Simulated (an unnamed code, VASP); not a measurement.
SiCN: VASP beside the unnamed code

```xyz
12
Lattice="5.9412 0.0000 0.0000 0.0000 2.3911 0.0000 0.0000 0.0000 7.2947" Properties=species:S:1:pos:R:3 pbc="T T T"
Si    0.0000    0.5978    5.4710
Si    5.9412    1.7933    1.8237
Si    2.9706    0.5978    5.4711
Si    2.9706    1.7933    1.8237
C     4.4559    0.5978    6.8736
C     1.4853    1.7933    0.4211
C     1.4853    0.5978    4.0685
C     4.4559    1.7933    3.2263
N     1.4853    0.5978   -0.3888
N     4.4559    1.7933    7.6836
N    -1.4853    0.5978    4.0362
N     7.4265    1.7933    3.2585
```

Alike in both runs: functional PBE; k mesh 4 × 6 × 4; occupations gaussian, width 0.1 eV; no spin polarisation.

The unnamed code relaxed the structure, and its values are those at the end. VASP's run is a single point on that final structure, the one shown.

|  | VASP | unnamed code |
| --- | --- | --- |
| version | VASP 6.6.1 | unnamed code |
| potentials or method | VASP PAW PBE potentials, release 64 (Si, C, N) | scalar-relativistic, plane waves, PAW |
| plane-wave cutoff (eV) | 520 | 420 |
| valence electrons in the cell | 52 | 52 |

```tsv
	VASP	unnamed code	unnamed code less VASP
gap on the k mesh at the Fermi level (eV)	none	none	-
pressure (GPa)	0.1	-0.1	-0.20
rms of the force components (eV/Å)	0.024	0.001	-0.0222
```

A gap of «none» marks a metal or a gap that the smearing closes. The functional is the same, so the differences come from potentials, cutoffs and numerics.

The k mesh is coarse, so the values compare programs but aren't converged.

How long it took:

- unnamed code: 8.0 min of wall time on 1 thread of an Arm Neoverse V2, started by `dft run input.yaml --threads 1 --pin off --max-ram 2560MiB --backend cpu --events-out ev --progress --plain --runs-dir out`.

Each time is that of a single run on a shared host, so it is rough. The unnamed code's time covers its whole relaxation, of 47 steps. The unnamed code was a development build. These times show the scale of the cost.
